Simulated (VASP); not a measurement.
# Co in VASP: notebook

Runs on Co. Level: PBE. Tasks: single point.

All numbers are computed with VASP 6.6.1; they aren't measurements. Logs are shortened: lines on timing, memory, paths and dates and some standing lists are left out, and cuts for length are marked.

### 1 The cell of the first run

The cell holds a slab with vacuum, 6 atoms: a = 2.493 Å, b = 2.493 Å, c = 21.010 Å, α = 90.00°, β = 90.00°, γ = 120.00°.

### 2 Single point, PBE, collinear spin, ferromagnetic start

Input file INCAR:

```
PREC     = Accurate       # precision mode
ENCUT    = 520            # plane-wave cutoff, eV
EDIFF    = 1E-7           # SCF threshold, eV
ISMEAR   = -1             # smearing method
SIGMA    = 0.1            # smearing width, eV
LREAL    = False          # projectors in reciprocal space
LASPH    = True           # aspherical terms in the spheres
NELM     = 150            # most SCF steps
ALGO     = Normal         # electronic algorithm
ISIF     = 2              # what is computed and relaxed
LWAVE    = False          # write WAVECAR
LCHARG   = False          # write CHGCAR
ISPIN    = 2              # spin polarisation
MAGMOM   = 1.7 1.7 1.7 1.7 1.7 1.7 # initial moments
LORBIT   = 11             # projections on sites
LMAXMIX  = 4              # l up to which the mixer works
LDIPOL   = True         
IDIPOL   = 3            
DIPOL    = 0.5 0.5 0.500
GGA      = PE             # functional
NBANDS   = 40             # bands
```

Input file KPOINTS:

```
regular mesh
0
Gamma
  15 15 1
```

Input file POSCAR:

```
Co
1.0
    2.4930397870      0.0000000000      0.0000000000
   -1.2465198935      2.1590357882      0.0000000000
    0.0000000000      0.0000000000     21.0101000000
Co
6
Direct
    0.8333333333      0.1666666667      0.2617780433
    0.1666666667      0.8333333333      0.3549483854
    0.8333333333      0.1666666667      0.4525281942
    0.1666666667      0.8333333333      0.5474717061
    0.8333333333      0.1666666667      0.6450515724
    0.1666666667      0.8333333333      0.7382219567
```

Potentials or basis: VASP PAW PBE potentials, release 64 (Co).

The run is started by

```console
$ cat potpaw_PBE.64/Co/POTCAR > POTCAR
$ mpirun -np 1 vasp_std > vasp.out
```

OUTCAR:

```text
PREC = Accurate
   ENCUT = 520
   EDIFF = 1E-7
   ISMEAR = -1
   LREAL = False
   LASPH = True
   NELM = 150
   ISIF = 2
   ISPIN = 2
   LORBIT = 11
   GGA = PE

 ion  position               nearest neighbor table
   1  0.833  0.167  0.262-   2 2.43   2 2.43   2 2.43
   2  0.167  0.833  0.355-   1 2.43   1 2.43   1 2.43   3 2.50   3 2.50   3 2.50
   3  0.833  0.167  0.453-   4 2.46   4 2.46   4 2.46   2 2.50   2 2.50   2 2.50
   4  0.167  0.833  0.547-   3 2.46   3 2.46   3 2.46   5 2.50   5 2.50   5 2.50
   5  0.833  0.167  0.645-   6 2.43   6 2.43   6 2.43   4 2.50   4 2.50   4 2.50
   6  0.167  0.833  0.738-   5 2.43   5 2.43   5 2.43

  LATTYP: Found a hexagonal cell.
 ALAT       =     2.4930397870
 C/A-ratio  =     8.4275028861

  Lattice vectors:

 A1 = (   2.4930397870,   0.0000000000,   0.0000000000)
 A2 = (  -1.2465198935,   2.1590357882,   0.0000000000)
 A3 = (   0.0000000000,   0.0000000000,  21.0101000000)

Analysis of symmetry for initial positions (statically):
=====================================================================
 Subroutine PRICEL returns:
 Original cell was already a primitive cell.

 Routine SETGRP: Setting up the symmetry group for a
 hexagonal supercell.

 Subroutine GETGRP returns: Found 12 space group operations
 (whereof  4 operations were pure point group operations)
 out of a pool of 24 trial point group operations.

The static configuration has the point symmetry C_2h.
 The point group associated with its full space group is D_3d.

Analysis of symmetry for dynamics (positions and initial velocities):
=====================================================================
 Subroutine PRICEL returns:
 Original cell was already a primitive cell.

 Routine SETGRP: Setting up the symmetry group for a
 hexagonal supercell.

 Subroutine GETGRP returns: Found 12 space group operations
 (whereof  4 operations were pure point group operations)
 out of a pool of 24 trial point group operations.

The dynamic configuration has the point symmetry C_2h.
 The point group associated with its full space group is D_3d.

Analysis of structural, dynamic, and magnetic symmetry:
=====================================================================
 Subroutine PRICEL returns:
 Original cell was already a primitive cell.

 Routine SETGRP: Setting up the symmetry group for a
 hexagonal supercell.

 Subroutine GETGRP returns: Found 12 space group operations
 (whereof  4 operations were pure point group operations)
 out of a pool of 24 trial point group operations.

The overall configuration has the point symmetry C_2h.
 The point group associated with its full space group is D_3d.

 Subroutine INISYM returns: Found 12 space group operations
 (whereof  4 operations are pure point group operations),
 and found     1 'primitive' translations

----------------------------------------------------------------------------------------

                                     Primitive cell

  volume of cell :     113.0882

  direct lattice vectors                    reciprocal lattice vectors
     2.493039787  0.000000000  0.000000000     0.401116743  0.231584860  0.000000000
    -1.246519893  2.159035788  0.000000000     0.000000000  0.463169719  0.000000000
     0.000000000  0.000000000 21.010100000     0.000000000  0.000000000  0.047596156

  length of vectors
     2.493039787  2.493039787 21.010100000     0.463169719  0.463169719  0.047596156

  position of ions in fractional coordinates (direct lattice)
     0.833333333  0.166666667  0.261778043
     0.166666667  0.833333333  0.354948385
     0.833333333  0.166666667  0.452528194
     0.166666667  0.833333333  0.547471706
     0.833333333  0.166666667  0.645051572
     0.166666667  0.833333333  0.738221957

  ion indices of the primitive-cell ions
   primitive index   ion index
                 1           1
                 2           2
                 3           3
                 4           4
                 5           5
[... 55 lines left out ...]
   k-points           NKPTS =     27   k-points in BZ     NKDIM =     27   number of bands    NBANDS=     40
   number of dos      NEDOS =    301   number of ions     NIONS =      6
   total plane-waves  NPLWV =  64000
   dimension x,y,z NGX =    20 NGY =   20 NGZ =  160
   dimension x,y,z NGXF=    40 NGYF=   40 NGZF=  320
   ions per type =               6
   NGX,Y,Z   is equivalent  to a cutoff of  13.34, 13.34, 12.66 a.u.
   NGXF,Y,Z  is equivalent  to a cutoff of  26.67, 26.67, 25.32 a.u.
 SYSTEM =  unknown system
   PREC   = accura    normal or accurate (medium, high low for compatibility)
   ISTART =      0    job   : 0-new  1-cont  2-samecut
   ICHARG =      2    charge: 1-file 2-atom 10-const
   ISPIN  =      2    spin polarized calculation?
   LNONCOLLINEAR =      F non collinear calculations
   LSORBIT =      F    spin-orbit coupling
   LASPH  =      T    aspherical Exc in radial PAW
   ENCUT  =  520.0 eV  38.22 Ry    6.18 a.u.   4.64  4.64 39.06*2*pi/ulx,y,z
   NELM   =    150;   NELMIN=  2; NELMDL= -5     # of ELM steps
   EDIFF  = 0.1E-06   stopping-criterion for ELM
   LREAL  =      F    real-space projection
   EDIFFG = 0.1E-05   stopping-criterion for IOM
   NSW    =      0    number of steps for IOM
   IBRION =     -1    ionic relax: 0-MD 1-quasi-New 2-CG
   NFREE  =      0    steps in history (QN), initial steepest desc. (CG)
   ISIF   =      2    stress and relaxation
   ISYM   =      2    0-nonsym 1-usesym 2-fastsym
   POTIM  = 0.5000    time-step for ionic-motion
   TEBEG  =    0.0;   TEEND  =   0.0 temperature during run
   PSTRESS=    0.0 pullay stress
   NELECT =      54.0000    total number of electrons
   NUPDOWN=      -1.0000    fix difference up-down
   EMIN   =  10.00;   EMAX   =-10.00  energy-range for DOS
   EFERMI =   0.00;   METHOD = LEGACY
   ISMEAR =    -1;   SIGMA  =   0.10  broadening in eV -4-tet -1-fermi 0-gaus
   EFERMI_NEDOS =   21; number of points for ismear=-14 and -15
   IALGO  =     38    algorithm
   IMIX   =      4    mixing-type and parameters
     AMIX     =   0.40;   BMIX     =  1.00
     AMIX_MAG =   1.60;   BMIX_MAG =  1.00
  volume/ion in A,a.u.               =      18.85       127.19
  Fermi-wavevector in a.u.,A,eV,Ry     =   1.279579  2.418053 22.277116  1.637322
  Thomas-Fermi vector in A             =   2.412056
   LORBIT       =     11    0 simple, 1 ext, 2 COOP (PROOUT), +10 PAW based schemes
   GGA     = PE    functional components
   LHFCALC =     F    Hartree Fock is set to
   AEXX    =    0.0000 exact exchange contribution
   IVDW    =     0    specifies the selected vdW correction
   LEPSILON=     F    determine dielectric tensor
   LRPA    =     F    only Hartree local field effects (RPA)
 spin polarized calculation
  energy-cutoff  :      520.00
  volume of cell :      113.09
 maximum number of plane-waves:      3078
 NGX is ok and might be reduce to    20

 number of electron      53.9999994 magnetization      10.0183792

 number of electron      53.9999993 magnetization       9.9136053

 dipolmoment           0.000000      0.000000      0.000012 electrons x Angstroem

 Free energy of the ion-electron system (eV)
  ---------------------------------------------------
  ext. energy  EPLUGINS =         0.00000000
  ---------------------------------------------------
  free energy    TOTEN  =       -40.88386721 eV

  energy without entropy =      -40.70053023  energy(sigma->0) =      -40.79219872

 E-fermi :   3.9223     XC(G=0):  -8.6099

 val. band max:        3.9216959310   @ k =   0.4000   0.0000   0.0000
 cond. band min:       3.9459671239   @ k =   0.1333   0.1333   0.0000
 fundamental gap:      0.0242711929
 Fermi energy:         3.9222514670

 spin component 1

 k-point     1 :       0.0000    0.0000    0.0000
  band No.  band energies     occupation
      1      -4.7838      1.00000
      2      -4.1473      1.00000
      3      -3.1360      1.00000
      4      -1.9972      1.00000
      5      -1.3980      1.00000
      6      -1.2436      1.00000
[... 997 lines left out ...]
     38      11.1950      0.00000
     39      12.1752      0.00000

 [... further k-points ...]

 spin component 2

 k-point     1 :       0.0000    0.0000    0.0000
  band No.  band energies     occupation
      1      -4.7853      1.00000
      2      -4.1368      1.00000
      3      -3.0887      1.00000
      4      -1.7802      1.00000
      5      -0.7949      1.00000
      6      -0.3708      1.00000
[... 997 lines left out ...]
     38      11.8944      0.00000
     39      12.8223      0.00000

 [... further k-points ...]

 [bands above 39 left out]

------------------------ aborting loop because EDIFF is reached ----------------------------------------

 vacuum level on the upper side and lower side of the slab       (xc-potential included)        -0.370        -0.370

  FORCE on cell =-STRESS in cart. coord.  units (eV):
  Direction    XX          YY          ZZ          XY          YZ          ZX
  --------------------------------------------------------------------------------------
  -------------------------------------------------------------------------------------
  Total       -1.5225251     -1.5225251     -0.3008991      0.0000000     -0.0000000      0.0000000
  in kB      -21.5703844    -21.5703844     -4.2629905      0.0000000     -0.0000000      0.0000000
  external PRESSURE =     -15.8012531 kB  Pullay stress =       0.0000000 kB

 VOLUME and BASIS-vectors are now :
 -----------------------------------------------------------------------------
  energy-cutoff  :      520.00
  volume of cell :      113.09
      direct lattice vectors                 reciprocal lattice vectors
     2.493039787  0.000000000  0.000000000     0.401116743  0.231584860  0.000000000
    -1.246519893  2.159035788  0.000000000     0.000000000  0.463169719  0.000000000
     0.000000000  0.000000000 21.010100000     0.000000000  0.000000000  0.047596156

 POSITION                                       TOTAL-FORCE (eV/Angst)
 -----------------------------------------------------------------------------------
      1.86978      0.35984      5.49998         0.000000      0.000000      0.032321
     -0.62326      1.79920      7.45750        -0.000000      0.000000     -0.004443
      1.86978      0.35984      9.50766         0.000000      0.000000     -0.003571
     -0.62326      1.79920     11.50244         0.000000     -0.000000      0.003571
      1.86978      0.35984     13.55260         0.000000     -0.000000      0.004443
     -0.62326      1.79920     15.51012         0.000000     -0.000000     -0.032321
 -----------------------------------------------------------------------------------
    total drift:                               -0.000000      0.000000      0.001645

  FREE ENERGIE OF THE ION-ELECTRON SYSTEM (eV)
  ---------------------------------------------------
  free  energy   TOTEN  =       -40.8838672100 eV

  energy  without entropy=      -40.7005302292  energy(sigma->0) =      -40.79219872

 vacuum level on the upper side and lower side of the slab         8.508         8.507

 total charge

# of ion       s       p       d       tot
------------------------------------------
    1        0.485   0.411   7.242   8.138
    2        0.488   0.526   7.268   8.282
    3        0.487   0.519   7.262   8.268
    4        0.487   0.519   7.262   8.268
    5        0.488   0.526   7.268   8.282
    6        0.485   0.411   7.242   8.138
--------------------------------------------------
tot          2.922   2.911  43.542  49.375

 magnetization (x)

# of ion       s       p       d       tot
------------------------------------------
    1       -0.011  -0.040   1.780   1.729
    2       -0.015  -0.055   1.728   1.657
    3       -0.014  -0.054   1.694   1.627
    4       -0.014  -0.054   1.694   1.627
    5       -0.015  -0.055   1.728   1.657
    6       -0.011  -0.040   1.780   1.729
--------------------------------------------------
tot         -0.081  -0.298  10.404  10.026
```

Run time: 15 min. Hardware: 1 thread of AMD EPYC 7R43 (Zen 3), shared host; peak memory 0.37 GiB.

Results:

```yaml
Free_energy: -40.8839 eV
Largest_force: 0.032 eV/Å
Net_moment: 9.91 μB per cell
Site_moments: Co +1.73, +1.66, +1.63 (each value once) μB
Valence_electrons_inside_the_program's_atomic_spheres: Co 8.14, 8.28, 8.27 (each value once)
```

Forces in eV/Å, atoms in the order of the input:
```
Co   0.000  0.000  0.032
Co   0.000  0.000 -0.004
Co   0.000  0.000 -0.004
Co   0.000  0.000  0.004
Co   0.000  0.000  0.004
Co   0.000  0.000 -0.032
```

### 3 Single point, PBE, collinear spin, ferromagnetic start

This run uses another cell than the first one.

Input file INCAR:

```
SYSTEM = Co
ALGO = Normal
DIPOL = 0.5 0.5 0.500
EDIFF = 1E-6
ENCUT = 520
GGA = PE
IDIPOL = 3
ISIF = 2
ISMEAR = -1
ISPIN = 2
LASPH = .True.
LCHARG = .True.
LDIPOL = .True.
LELF = .True.
LMAXMIX = 4
LORBIT = 11
LREAL = .False.
LVACPOTAV = .True.
LVHAR = .True.
LWAVE = .False.
MAGMOM = 1.7 1.7 1.7 1.7 1.7 1.7
NBANDS = 40
NELM = 150
PREC = Accurate
SIGMA = 0.1
```

Input file KPOINTS:

```
k-points
0
Gamma
  15 15 1
  0 0 0
```

Input file POSCAR:

```
Co
1.0
    2.4930397870      0.0000000000      0.0000000000
   -1.2465198935      2.1590357882      0.0000000000
    0.0000000000      0.0000000000     26.0923000000
Co
6
Direct
    0.8333333333      0.1666666667      0.3081784037
    0.1666666667      0.8333333333      0.3832012344
    0.8333333333      0.1666666667      0.4617746657
    0.1666666667      0.8333333333      0.5382252921
    0.8333333333      0.1666666667      0.6167987697
    0.1666666667      0.8333333333      0.6918216344
```

Potentials or basis: VASP PAW PBE potentials, release 64 (Co).

The run is started by

```console
$ cat potpaw_PBE.64/Co/POTCAR > POTCAR
$ mpirun -np 1 vasp_std > vasp.out
```

OUTCAR:

```text
SYSTEM = Co
   EDIFF = 1E-6
   ENCUT = 520
   GGA = PE
   ISIF = 2
   ISMEAR = -1
   ISPIN = 2
   LASPH = .True.
   LORBIT = 11
   LREAL = .False.
   NELM = 150
   PREC = Accurate

 ion  position               nearest neighbor table
   1  0.833  0.167  0.308-   2 2.43   2 2.43   2 2.43
   2  0.167  0.833  0.383-   1 2.43   1 2.43   1 2.43   3 2.50   3 2.50   3 2.50
   3  0.833  0.167  0.462-   4 2.46   4 2.46   4 2.46   2 2.50   2 2.50   2 2.50
   4  0.167  0.833  0.538-   3 2.46   3 2.46   3 2.46   5 2.50   5 2.50   5 2.50
   5  0.833  0.167  0.617-   6 2.43   6 2.43   6 2.43   4 2.50   4 2.50   4 2.50
   6  0.167  0.833  0.692-   5 2.43   5 2.43   5 2.43

  LATTYP: Found a hexagonal cell.
 ALAT       =     2.4930397870
 C/A-ratio  =    10.4660583983
[... 2267 lines left out ...]
     -0.62326      1.79920      9.99860        -0.000000     -0.000000     -0.005261
      1.86978      0.35984     12.04876        -0.000000     -0.000000     -0.004075
     -0.62326      1.79920     14.04354        -0.000000      0.000000      0.004075
      1.86978      0.35984     16.09370        -0.000000      0.000000      0.005261
     -0.62326      1.79920     18.05122         0.000000      0.000000     -0.032067
 -----------------------------------------------------------------------------------
    total drift:                               -0.000000      0.000000      0.001070

  FREE ENERGIE OF THE ION-ELECTRON SYSTEM (eV)
  ---------------------------------------------------
  free  energy   TOTEN  =       -40.8838722761 eV

  energy  without entropy=      -40.7005272182  energy(sigma->0) =      -40.79219975

 vacuum level on the upper side and lower side of the slab         7.127         7.127

 total charge

# of ion       s       p       d       tot
------------------------------------------
    1        0.485   0.411   7.242   8.139
    2        0.488   0.526   7.268   8.281
    3        0.487   0.519   7.261   8.267
    4        0.487   0.519   7.261   8.267
    5        0.488   0.526   7.268   8.281
    6        0.485   0.411   7.242   8.139
--------------------------------------------------
tot          2.922   2.911  43.542  49.375

 magnetization (x)

# of ion       s       p       d       tot
------------------------------------------
    1       -0.011  -0.040   1.779   1.728
    2       -0.015  -0.055   1.728   1.657
    3       -0.014  -0.054   1.695   1.627
    4       -0.014  -0.054   1.695   1.627
    5       -0.015  -0.055   1.728   1.657
    6       -0.011  -0.040   1.779   1.728
--------------------------------------------------
tot         -0.081  -0.298  10.404  10.026
```

OSZICAR:

```text
N       E                     dE             d eps       ncg     rms          rms(c)
DAV:   1     0.409265668834E+03    0.40927E+03   -0.23818E+04  4320   0.150E+03
DAV:   2    -0.169943640681E+02   -0.42626E+03   -0.40131E+03  4336   0.324E+02
DAV:   3    -0.465515718518E+02   -0.29557E+02   -0.27455E+02  4736   0.125E+02
[... 30 lines left out ...]
DAV:  34    -0.408835903580E+02   -0.71745E-03   -0.13905E-05  4112   0.213E-02    0.366E-02
DAV:  35    -0.408838048017E+02   -0.21444E-03   -0.76876E-06  3848   0.240E-02    0.216E-02
DAV:  36    -0.408838672381E+02   -0.62436E-04   -0.28709E-06  3096   0.111E-02    0.158E-02
DAV:  37    -0.408838718205E+02   -0.45825E-05   -0.81481E-07  2976   0.638E-03    0.127E-02
DAV:  38    -0.408838722761E+02   -0.45555E-06   -0.94683E-07  2864   0.934E-03
   1 F= -.40883872E+02 E0= -.40792200E+02  d E =-.183345E+00  mag=     9.9132
```

Wall time 18 min (1 thread of Intel Xeon (Emerald Rapids), shared host); peak memory 0.44 GiB.

Results:

| Property | Result |
| --- | --- |
| Free energy | -40.8839 eV |
| Largest force | 0.032 eV/Å |
| Net moment | 9.91 μB per cell |
| Site moments | Co +1.73, +1.66, +1.63 (each value once) μB |
| Valence electrons inside the program's atomic spheres | Co 8.14, 8.28, 8.27 (each value once) |

Forces in eV/Å, atoms in the order of the input:
```
Co   0.000  0.000  0.032
Co   0.000  0.000 -0.005
Co   0.000  0.000 -0.004
Co   0.000  0.000  0.004
Co   0.000  0.000  0.005
Co   0.000  0.000 -0.032
```
